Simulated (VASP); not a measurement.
# Li (Im-3m) in VASP: single point with r2SCAN0

Aim: the single point of Li with r2SCAN0.

All numbers are computed with VASP 6.6.1; they aren't measurements. Logs are shortened: lines on timing, memory, paths and dates and some standing lists are left out, and cuts for length are marked.

## Step 1: The cell of the first run

The structure is cubic, space group Im-3m (No. 229). Conventional cell: a = 3.509 Å, b = 3.509 Å, c = 3.509 Å, α = 90.00°, β = 90.00°, γ = 90.00°. Within 4.0 Å of Li (site symmetry m-3m) lie 14 Li at 3.04 to 3.51 Å.

## Step 2: Single point, r2SCAN0

The input, POSCAR:

```
Li
1.0
   -1.7546500000      1.7546500000      1.7546500000
    1.7546500000     -1.7546500000      1.7546500000
    1.7546500000      1.7546500000     -1.7546500000
Li
1
Direct
    0.0000000000      0.0000000000      0.0000000000
```

The input, INCAR.step1:

```
PREC = Accurate
ENCUT = 520
EDIFF = 1E-5
ISMEAR = -1
SIGMA = 0.01
LREAL = F
LASPH = T
NELM = 60
ALGO = Normal
ISIF = 2
LWAVE = T
GGA = PE
NBANDS = 8
```

The input, INCAR.step2:

```
PREC = Accurate
ENCUT = 520
EDIFF = 1E-7
ISMEAR = -1
SIGMA = 0.01
LREAL = F
LASPH = T
NELM = 60
ALGO = Normal
ISIF = 2
LWAVE = F
LCHARG = T
METAGGA = R2SCAN
LHFCALC = T
AEXX = 0.25
LMIXTAU = T
PRECFOCK = Normal
LELF = T
LVHAR = T
ISTART = 1
NBANDS = 8
```

The input, KPOINTS:

```
regular mesh
0
Gamma
  8 8 8
```

Potentials or basis: VASP PAW PBE potentials, release 64 (Li_sv).

Launch:

```console
cat potpaw_PBE.64/Li_sv/POTCAR > POTCAR
cp INCAR.step1 INCAR
mpirun -np 1 vasp_std > vasp.out
cp INCAR.step2 INCAR
mpirun -np 1 vasp_std > vasp.out
```

OUTCAR:

```text
PREC = Accurate
   ENCUT = 520
   EDIFF = 1E-7
   ISMEAR = -1
   LREAL = F
   LASPH = T
   NELM = 60
   ISIF = 2
   METAGGA = R2SCAN
   LHFCALC = T
   AEXX = 0.25
   PRECFOCK = Normal
   ISTART = 1

 ion  position               nearest neighbor table
   1  0.000  0.000  0.000-

  LATTYP: Found a body centered cubic cell.
 ALAT       =     3.5093000000

  Lattice vectors:

 A1 = (  -1.7546500000,   1.7546500000,   1.7546500000)
 A2 = (   1.7546500000,  -1.7546500000,   1.7546500000)
 A3 = (   1.7546500000,   1.7546500000,  -1.7546500000)

Analysis of symmetry for initial positions (statically):
=====================================================================
 Subroutine PRICEL returns:
 Original cell was already a primitive cell.

 Routine SETGRP: Setting up the symmetry group for a
 body centered cubic supercell.

 Subroutine GETGRP returns: Found 48 space group operations
 (whereof 48 operations were pure point group operations)
 out of a pool of 48 trial point group operations.

The static configuration has the point symmetry O_h .

Analysis of symmetry for dynamics (positions and initial velocities):
=====================================================================
 Subroutine PRICEL returns:
 Original cell was already a primitive cell.

 Routine SETGRP: Setting up the symmetry group for a
 body centered cubic supercell.

 Subroutine GETGRP returns: Found 48 space group operations
 (whereof 48 operations were pure point group operations)
 out of a pool of 48 trial point group operations.

The dynamic configuration has the point symmetry O_h .

 Subroutine INISYM returns: Found 48 space group operations
 (whereof 48 operations are pure point group operations),
 and found     1 'primitive' translations

----------------------------------------------------------------------------------------

                                     Primitive cell

  volume of cell :      21.6088

  direct lattice vectors                    reciprocal lattice vectors
    -1.754650000  1.754650000  1.754650000     0.000000000  0.284957114  0.284957114
     1.754650000 -1.754650000  1.754650000     0.284957114  0.000000000  0.284957114
     1.754650000  1.754650000 -1.754650000     0.284957114  0.284957114  0.000000000

  length of vectors
     3.039142950  3.039142950  3.039142950     0.402990215  0.402990215  0.402990215

  position of ions in fractional coordinates (direct lattice)
     0.000000000  0.000000000  0.000000000

  ion indices of the primitive-cell ions
   primitive index   ion index
                 1           1

----------------------------------------------------------------------------------------

 KPOINTS: regular mesh

Automatic generation of k-mesh.
 Grid dimensions read from file:
 generate k-points for:    8    8    8

 Generating k-lattice:

  Cartesian coordinates                     Fractional coordinates (reciprocal lattice)
     0.000000000  0.035619639  0.035619639     0.125000000  0.000000000  0.000000000
     0.035619639  0.000000000  0.035619639     0.000000000  0.125000000  0.000000000
     0.035619639  0.035619639  0.000000000     0.000000000  0.000000000  0.125000000

  Length of vectors
     0.050373777  0.050373777  0.050373777

  Shift w.r.t. Gamma in fractional coordinates (k-lattice)
     0.000000000  0.000000000  0.000000000

 Subroutine IBZKPT returns following result:
 ===========================================

 Found     29 irreducible k-points:

 Following reciprocal coordinates:
            Coordinates               Weight
  0.000000  0.000000  0.000000      1.000000
  0.125000  0.000000  0.000000     12.000000
  0.250000  0.000000  0.000000     12.000000
  0.375000  0.000000  0.000000     12.000000
  0.500000  0.000000  0.000000      6.000000
  0.125000  0.125000  0.000000     24.000000
[... 16 lines left out ...]
 -0.250000  0.250000  0.250000      6.000000
 -0.375000  0.375000  0.250000     24.000000
 [... further k-points ...]
   k-points           NKPTS =     29   k-points in BZ     NKDIM =    512   number of bands    NBANDS=      8
   number of dos      NEDOS =    301   number of ions     NIONS =      1
   total plane-waves  NPLWV =  13824
   dimension x,y,z NGX =    24 NGY =   24 NGZ =   24
   dimension x,y,z NGXF=    48 NGYF=   48 NGZF=   48
   ions per type =               1
   NGX,Y,Z   is equivalent  to a cutoff of  13.13, 13.13, 13.13 a.u.
   NGXF,Y,Z  is equivalent  to a cutoff of  26.26, 26.26, 26.26 a.u.
 SYSTEM =  unknown system
   PREC   = accura    normal or accurate (medium, high low for compatibility)
   ISTART =      1    job   : 0-new  1-cont  2-samecut
   ICHARG =      0    charge: 1-file 2-atom 10-const
   ISPIN  =      1    spin polarized calculation?
   LNONCOLLINEAR =      F non collinear calculations
   LSORBIT =      F    spin-orbit coupling
   LASPH  =      T    aspherical Exc in radial PAW
   ENCUT  =  520.0 eV  38.22 Ry    6.18 a.u.   5.65  5.65  5.65*2*pi/ulx,y,z
   NELM   =     60;   NELMIN=  2; NELMDL=  0     # of ELM steps
   EDIFF  = 0.1E-06   stopping-criterion for ELM
   LREAL  =      F    real-space projection
   EDIFFG = 0.1E-05   stopping-criterion for IOM
   NSW    =      0    number of steps for IOM
   IBRION =     -1    ionic relax: 0-MD 1-quasi-New 2-CG
   NFREE  =      0    steps in history (QN), initial steepest desc. (CG)
   ISIF   =      2    stress and relaxation
   ISYM   =      3    0-nonsym 1-usesym 2-fastsym
   POTIM  = 0.5000    time-step for ionic-motion
   TEBEG  =    0.0;   TEEND  =   0.0 temperature during run
   PSTRESS=    0.0 pullay stress
   NELECT =       3.0000    total number of electrons
   NUPDOWN=      -1.0000    fix difference up-down
   EMIN   =  10.00;   EMAX   =-10.00  energy-range for DOS
   EFERMI =   0.00;   METHOD = LEGACY
   ISMEAR =    -1;   SIGMA  =   0.01  broadening in eV -4-tet -1-fermi 0-gaus
   EFERMI_NEDOS =   21; number of points for ismear=-14 and -15
   IALGO  =     38    algorithm
   IMIX   =      1    mixing-type and parameters
     AMIX     =   0.40;   BMIX     =  1.00
     AMIX_MAG =   1.60;   BMIX_MAG =  1.00
  volume/ion in A,a.u.               =      21.61       145.82
  Fermi-wavevector in a.u.,A,eV,Ry     =   0.847692  1.601906  9.776898  0.718582
  Thomas-Fermi vector in A             =   1.963238
   LORBIT       =      0    0 simple, 1 ext, 2 COOP (PROOUT), +10 PAW based schemes
   METAGGA = R2SCAN    functional components
   LHFCALC =     T    Hartree Fock is set to
   PRECFOCK=normal    Normal, Fast or Accurate (Low or Medium for compatibility)
   ENCUT4O =  -1.0   cutoff for four orbital integrals eV
   NKREDX  =     1    reduce k-point grid by
   NKREDY  =     1    reduce k-point grid by
   NKREDZ  =     1    reduce k-point grid by
   AEXX    =    0.2500 exact exchange contribution
   HFSCREEN=    0.0000 screening length (either q_TF or 0.3 A-1)
   HFSCREENC=   0.0000 screening length for correlation (either q_TF or 0.3 A-1)
   ENCUTFOCK=  -1.0 apply spherical cutoff to Coloumb kernel
   IVDW    =     0    specifies the selected vdW correction
   LEPSILON=     F    determine dielectric tensor
   LRPA    =     F    only Hartree local field effects (RPA)
 non-spin polarized calculation
  energy-cutoff  :      520.00
  volume of cell :       21.61
 maximum number of plane-waves:       603
  NGX = 18; NGY = 18; NGZ = 18

 number of electron       2.9999991 magnetization

 Free energy of the ion-electron system (eV)
  ---------------------------------------------------
  ext. energy  EPLUGINS =         0.00000000
  ---------------------------------------------------
  free energy    TOTEN  =        -2.47590726 eV

  energy without entropy =       -2.47512836  energy(sigma->0) =       -2.47551781

 E-fermi :   0.7794     XC(G=0):  -5.6387

 val. band max:        0.2175658056   @ k =   0.2500   0.2500   0.0000
 cond. band min:       0.7970672448   @ k =   0.3750   0.1250   0.0000
 fundamental gap:      0.5795014392
 Fermi energy:         0.7793906256

 k-point     1 :       0.0000    0.0000    0.0000
  band No.  band energies     occupation
      1     -51.3713      2.00000
      2      -4.3725      2.00000
      3      16.5640      0.00000
      4      16.5647      0.00000
      5      16.5647      0.00000
      6      20.6007      0.00000
      7      20.6007      0.00000
      8      20.6007      0.00000

 k-point     2 :       0.1250    0.0000    0.0000
  band No.  band energies     occupation
      1     -51.3688      2.00000
      2      -4.0014      2.00000
      3      14.2765      0.00000
      4      15.2268      0.00000
      5      15.9741      0.00000
      6      18.4586      0.00000
      7      18.7006      0.00000
      8      20.6231      0.00000

 k-point     3 :       0.2500    0.0000    0.0000
  band No.  band energies     occupation
      1     -51.3631      2.00000
      2      -2.8737      2.00000
      3      10.1114      0.00000
      4      13.5149      0.00000
      5      14.7660      0.00000
      6      16.5062      0.00000
      7      18.2246      0.00000
      8      21.2140      0.00000

 k-point     4 :       0.3750    0.0000    0.0000
  band No.  band energies     occupation
      1     -51.3574      2.00000
      2      -0.9499      2.00000
      3       6.3966      0.00000
      4      12.4108      0.00000
      5      13.8297      0.00000
      6      15.3204      0.00000
      7      18.3489      0.00000
      8      22.8617      0.00000

 k-point     5 :       0.5000    0.0000    0.0000
  band No.  band energies     occupation
      1     -51.3552      2.00000
      2       1.1599      0.00000
      3       4.2115      0.00000
      4      12.0365      0.00000
      5      13.4964      0.00000
      6      14.9239      0.00000
      7      18.4910      0.00000
      8      24.4343      0.00000
[... 177 lines left out ...]
 k-point    22 :       0.2500    0.2500    0.2500
  band No.  band energies     occupation
      1     -51.3540      2.00000
      2       4.6300      0.00000
      3       4.6302      0.00000
      4       4.6302      0.00000
      5       9.6168      0.00000
      6      25.7453      0.00000
      7      25.7460      0.00000
      8      25.7460      0.00000

 k-point    23 :      -0.2500    0.2500    0.2500
  band No.  band energies     occupation
      1     -51.3565      2.00000
      2      -1.2220      2.00000
      3      10.0635      0.00000
      4      10.0637      0.00000
      5      12.2922      0.00000
      6      14.2499      0.00000
      7      22.4607      0.00000
      8      22.4608      0.00000

 k-point    24 :      -0.3750    0.3750    0.2500
  band No.  band energies     occupation
      1     -51.3521      2.00000
      2       1.1572      0.00000
      3       7.2649      0.00000
      4       8.9119      0.00000
      5      12.1874      0.00000
      6      14.3989      0.00000
      7      18.8558      0.00000
      8      21.8881      0.00000

 [... further k-points ...]
[... 5 lines left out ...]
  --------------------------------------------------------------------------------------
  -------------------------------------------------------------------------------------
  Total       -0.0247422     -0.0247422     -0.0247422      0.0000000      0.0000000     -0.0000000
  in kB       -1.8344967     -1.8344967     -1.8344967      0.0000000      0.0000000     -0.0000000
  external PRESSURE =      -1.8344967 kB  Pullay stress =       0.0000000 kB

 VOLUME and BASIS-vectors are now :
 -----------------------------------------------------------------------------
  energy-cutoff  :      520.00
  volume of cell :       21.61
      direct lattice vectors                 reciprocal lattice vectors
    -1.754650000  1.754650000  1.754650000     0.000000000  0.284957114  0.284957114
     1.754650000 -1.754650000  1.754650000     0.284957114  0.000000000  0.284957114
     1.754650000  1.754650000 -1.754650000     0.284957114  0.284957114  0.000000000

 POSITION                                       TOTAL-FORCE (eV/Angst)
 -----------------------------------------------------------------------------------
      0.00000      0.00000      0.00000         0.000000      0.000000      0.000000
 -----------------------------------------------------------------------------------
    total drift:                                0.000000      0.000000      0.000000

  FREE ENERGIE OF THE ION-ELECTRON SYSTEM (eV)
  ---------------------------------------------------
  free  energy   TOTEN  =        -2.4759072615 eV

  energy  without entropy=       -2.4751283622  energy(sigma->0) =       -2.47551781
```

Wall time 21 min (1 thread of Intel Xeon Platinum 8259CL at 2.50GHz (Skylake/Cascade Lake), shared host); peak memory 0.15 GiB.

What came out:

```yaml
Free_energy: -2.4759 eV
Band_gap_on_the_k_mesh: zero (an odd number of electrons rules out a gap without spin polarisation)
```

Caveat: the cutoff is under 1.25 times the usual one of these potentials, so pressure, stress and relaxed cells hold a basis-set (Pulay) error; the PAW data sets were made with another functional, which shifts forces and pressure a little.

The gap in the log of VASP goes by the Fermi energy; the results here count the filled bands.